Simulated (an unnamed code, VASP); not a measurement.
SrTe in VASP and in the unnamed code

Contents of POSCAR:

```
SrTe
1.0
    0.0000000000      3.5385902116      3.5385902116
    3.5385902116      0.0000000000      3.5385902116
    3.5385902116      3.5385902116      0.0000000000
Sr Te
1 1
Direct
    0.0000000000      0.0000000000      0.0000000000
    0.2500000000      0.2500000000      0.2500000000
```

Contents of INCAR.step1:

```
  PREC = Accurate
  ENCUT = 550
  ISMEAR = 0
  SIGMA = 0.01
  LREAL = False
  LASPH = True
  NELM = 120
  NBANDS = 15
  GGA = PE
  ALGO = Normal
  EDIFF = 1E-5
  LWAVE = True
  LCHARG = False
  GGA_COMPAT = False
```

The input INCAR.step2:

```
  PREC = Accurate
  ENCUT = 550
  EDIFF = 1E-6
  ISMEAR = 0
  SIGMA = 0.01
  LREAL = False
  LASPH = True
  NELM = 120
  ALGO = Normal
  ISIF = 2
  LWAVE = False
  LCHARG = False
  METAGGA = R2SCAN
  LMIXTAU = True
  NBANDS = 15
  ISTART = 1
  GGA_COMPAT = False
```

Contents of KPOINTS:

```
regular mesh
0
Gamma
  6 6 6
```

Input for the unnamed code:

```yaml
crystal:
  lattice:
    - [0.0, 3.5385902116, 3.5385902116]
    - [3.5385902116, 0.0, 3.5385902116]
    - [3.5385902116, 3.5385902116, 0.0]
  atoms:
    - { symbol: Sr, position: [0.0, 0.0, 0.0] }
    - { symbol: Te, position: [0.25, 0.25, 0.25] }
kpoints:
  mp_grid: { grid: [6, 6, 6] }
  band_path:
    path:
      - [0.0, 0.0, 0.0]
      - [-0.5, -0.5, 0.0]
      - [-0.375, -0.375, 0.25]
      - [-0.375, 0.0, 0.375]
      - [0.0, 0.0, 0.5]
      - [-0.5, -0.25, 0.25]
      - [0.0, 0.5, 0.5]
    npoints: 1
hamiltonian:
  xc: r2scan
scf:
  occupations: { method: fixed }
  n_extra_bands: 4
output:
  forces: true
  stress: true
  eigenvalues: true
```

Change from the starting cell: hydrostatic strain -5.0%.

Alike in both runs: task single point; functional r2SCAN; k mesh 6 × 6 × 6; no spin polarisation.

|  | VASP | unnamed code |
| --- | --- | --- |
| version | VASP 6.6.1 | unnamed code |
| potentials or method | VASP PAW PBE potentials, release 64 (Sr_sv, Te) | plane waves, PAW |
| plane-wave cutoff (eV) | 550 | 500 |
| occupations | gaussian, width 0.01 eV | fixed |
| valence electrons in the cell | 16 | 26 |

```tsv
	VASP	unnamed code	unnamed code less VASP
gap on the k mesh at the Fermi level (eV)	3.34	3.36	+0.014
pressure (GPa)	4.9	4.8	-0.10
```

VASP's potentials were made for PBE, not for r2SCAN. VASP's potentials hold 16 valence electrons a cell and the unnamed code's 26, so a difference there can come from the potentials and not from the codes.

Spin-orbit coupling is off throughout.

Time and hardware:

- unnamed code: 2.5 s of wall time on 4 threads of an Arm Neoverse V1, started by `dft run input.yaml --threads 4 --pin off --max-ram 4608MiB --backend cpu --events-out ev --progress --plain --runs-dir out`.

Each run was timed once on a host shared with other jobs, which can slow it. A time includes anything else that the run computed. The unnamed code was a development build. These times show the scale of the cost.
